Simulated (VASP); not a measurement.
# GaN (Cm) in VASP: further runs, part 2 of 2

VASP 6.6.1.

### Step 4. Single point, PBEsol (atom 1 (Ga) moved by (-0.150, +0.150) A along [1 1 0] and z)

INCAR reads:

```
PREC     = Accurate       # precision mode
ENCUT    = 520            # plane-wave cutoff, eV
EDIFF    = 1E-7           # SCF threshold, eV
ISMEAR   = 0              # smearing method
SIGMA    = 0.05           # smearing width, eV
LREAL    = F              # projectors in reciprocal space
LASPH    = T              # aspherical terms in the spheres
NELM     = 80             # most SCF steps
ALGO     = Normal         # electronic algorithm
ISIF     = 2              # what is computed and relaxed
LWAVE    = F              # write WAVECAR
LCHARG   = F              # write CHGCAR
GGA      = PS             # functional
NBANDS   = 16             # bands
```

KPOINTS reads:

```
regular mesh
0
Gamma
  10 10 10
```

POSCAR reads:

```
GaN
1.0
    0.0000000000      2.2535006075      2.2535006075
    2.2535006075      0.0000000000      2.2535006075
    2.2535006075      2.2535006075      0.0000000000
Ga N
1 1
Direct
    0.0332815530      0.0332815530     -0.0803487767
    0.7500000000      0.7500000000      0.7500000000
```

Potentials or basis: VASP PAW PBE potentials, release 64 (Ga_d, N).

On the command line:

```sh
cat potpaw_PBE.64/Ga_d/POTCAR potpaw_PBE.64/N/POTCAR > POTCAR
mpirun -np 1 vasp_std > vasp.out
```

OUTCAR:

```text
PREC = Accurate
   ENCUT = 520
   EDIFF = 1E-7
   ISMEAR = 0
   LREAL = F
   LASPH = T
   NELM = 80
   ISIF = 2
   GGA = PS

 ion  position               nearest neighbor table
   1  0.033  0.033  0.920-   2 1.88   2 1.88   2 1.93   2 2.16
   2  0.750  0.750  0.750-   1 1.88   1 1.88   1 1.93   1 2.16

  LATTYP: Found a face centered cubic cell.
 ALAT       =     4.5070012150

  Lattice vectors:

 A1 = (   0.0000000000,   2.2535006075,   2.2535006075)
 A2 = (   2.2535006075,   0.0000000000,   2.2535006075)
 A3 = (   2.2535006075,   2.2535006075,   0.0000000000)

Analysis of symmetry for initial positions (statically):
=====================================================================
 Subroutine PRICEL returns:
 Original cell was already a primitive cell.

 Routine SETGRP: Setting up the symmetry group for a
 face centered cubic supercell.

 Subroutine GETGRP returns: Found  2 space group operations
 (whereof  2 operations were pure point group operations)
 out of a pool of 48 trial point group operations.

[... 155 lines left out ...]
  ---------------------------------------------------
  ext. energy  EPLUGINS =         0.00000000
  ---------------------------------------------------
  free energy    TOTEN  =       -12.92887885 eV

  energy without entropy =      -12.92887885  energy(sigma->0) =      -12.92887885

 E-fermi :   5.7491     XC(G=0): -11.9008

 val. band max:        5.4625753410   @ k =   0.0000   0.0000   0.0000
 cond. band min:       6.8489633468   @ k =   0.0000   0.0000   0.0000
 fundamental gap:      1.3863880058
 Fermi energy:         5.7491018259

 k-point     1 :       0.0000    0.0000    0.0000
  band No.  band energies     occupation
      1     -10.8958      2.00000
      2      -8.3604      2.00000
      3      -8.3333      2.00000
      4      -8.1773      2.00000
      5      -8.0016      2.00000
      6      -7.9952      2.00000
[... 433 lines left out ...]
      3      -8.2723      2.00000
      4      -8.0667      2.00000
      5      -7.9946      2.00000
      6      -7.9686      2.00000
[... 8 lines left out ...]
     15      23.5456      0.00000
     16      23.6942      0.00000

 [... further k-points ...]
[... 5 lines left out ...]
  --------------------------------------------------------------------------------------
  -------------------------------------------------------------------------------------
  Total        0.3245049      0.3245049      0.1059338     -0.8686075      0.3619701      0.3619702
  in kB       22.7158408     22.7158408      7.4155313    -60.8038556     25.3384624     25.3384706
  external PRESSURE =      17.6157377 kB  Pullay stress =       0.0000000 kB

 VOLUME and BASIS-vectors are now :
 -----------------------------------------------------------------------------
  energy-cutoff  :      520.00
  volume of cell :       22.89
      direct lattice vectors                 reciprocal lattice vectors
     0.000000000  2.253500607  2.253500607    -0.221877020  0.221877020  0.221877020
     2.253500607  0.000000000  2.253500607     0.221877020 -0.221877020  0.221877020
     2.253500607  2.253500607  0.000000000     0.221877020  0.221877020 -0.221877020

 POSITION                                       TOTAL-FORCE (eV/Angst)
 -----------------------------------------------------------------------------------
      2.14743      2.14743      0.15000         0.586592      0.586592     -1.313348
      3.38025      3.38025      3.38025        -0.586592     -0.586592      1.313348
 -----------------------------------------------------------------------------------
    total drift:                               -0.000003     -0.000003     -0.000017

  FREE ENERGIE OF THE ION-ELECTRON SYSTEM (eV)
  ---------------------------------------------------
  free  energy   TOTEN  =       -12.9288788513 eV

  energy  without entropy=      -12.9288788513  energy(sigma->0) =      -12.92887885
```

OSZICAR:

```text
N       E                     dE             d eps       ncg     rms          rms(c)
DAV:   1     0.878459581743E+02    0.87846E+02   -0.88276E+03  9688   0.208E+03
DAV:   2    -0.845178379896E+01   -0.96298E+02   -0.89684E+02 10384   0.343E+02
DAV:   3    -0.147448999408E+02   -0.62931E+01   -0.62683E+01 10448   0.738E+01
DAV:   4    -0.148191829655E+02   -0.74283E-01   -0.74274E-01 11400   0.861E+00
DAV:   5    -0.148202087476E+02   -0.10258E-02   -0.10258E-02 10736   0.913E-01    0.735E+00
DAV:   6    -0.129623240076E+02    0.18579E+01   -0.45793E+00 13824   0.410E+01    0.269E+00
DAV:   7    -0.129501354685E+02    0.12189E-01   -0.28346E-01  9456   0.590E+00    0.173E+00
DAV:   8    -0.129322962065E+02    0.17839E-01   -0.56344E-02 11176   0.294E+00    0.716E-01
DAV:   9    -0.129287620924E+02    0.35341E-02   -0.12291E-02 13512   0.229E+00    0.183E-01
DAV:  10    -0.129289094172E+02   -0.14732E-03   -0.11792E-03 10024   0.412E-01    0.986E-02
DAV:  11    -0.129288775540E+02    0.31863E-04   -0.10827E-04 13584   0.154E-01    0.505E-03
DAV:  12    -0.129288788387E+02   -0.12847E-05   -0.85236E-06 10504   0.356E-02    0.119E-03
DAV:  13    -0.129288788513E+02   -0.12653E-07   -0.32967E-07 11424   0.930E-03
   1 F= -.12928879E+02 E0= -.12928879E+02  d E =-.154387E-18
```

stdout:

```text
POSCAR found type information on POSCAR GaN
 POSCAR found :  2 types and       2 ions
 scaLAPACK will be used
 -----------------------------------------------------------------------------
|                                                                             |
|                                                                             |
|     You enforced a specific xc type in the INCAR file but a different       |
|     I HOPE YOU KNOW WHAT YOU ARE DOING!                                     |
|                                                                             |
 -----------------------------------------------------------------------------

 LDA part: xc-table for (Slater+PW92), standard interpolation
 POSCAR, INCAR and KPOINTS ok, starting setup
 FFT: planning ... GRIDC
 FFT: planning ... GRID_SOFT
 FFT: planning ... GRID
 WAVECAR not read
 entering main loop
```

Run time: 31 s. Hardware: 1 thread of Intel Xeon 6975P-C (Granite Rapids), shared host; peak memory 0.22 GiB.

Results:

| Property | Result |
| --- | --- |
| Free energy | -12.9289 eV |
| Pressure | 1.8 GPa |
| Largest force | 1.553 eV/Å |
| Band gap on the k mesh | 1.39 eV, direct |

Forces on the atoms (eV/Å):
```
Ga   0.587  0.587 -1.313
N   -0.587 -0.587  1.313
```

Levels at points of the mesh, in eV from the valence-band top:
```tsv
k point	band 6	band 7	band 8	band 9	band 10	band 11	band 12	band 13
(0.00, 0.00, 0.00)	-13.46	-0.64	-0.46	0.00	1.39	9.91	10.03	10.20
(0.50, 0.00, 0.00)	-12.13	-7.69	-1.80	-0.76	4.33	8.22	9.33	11.12
(0.00, 0.00, 0.50)	-12.18	-6.79	-1.41	-1.18	3.98	8.16	9.46	9.84
(0.50, 0.50, 0.50)	-12.12	-7.52	-1.86	-0.70	4.25	8.18	9.24	11.12
(0.50, 0.50, 0.00)	-11.70	-6.50	-3.28	-2.73	2.83	6.16	11.15	13.49
(0.00, 0.50, 0.50)	-11.74	-6.56	-3.21	-2.73	2.81	6.08	11.15	13.67
```

Caveat: the cell differs from its parent crystal (atom 1 (Ga) moved by (-0.150, +0.150) A along [1 1 0] and z); the PAW data sets were made with another functional, which shifts forces and pressure a little.
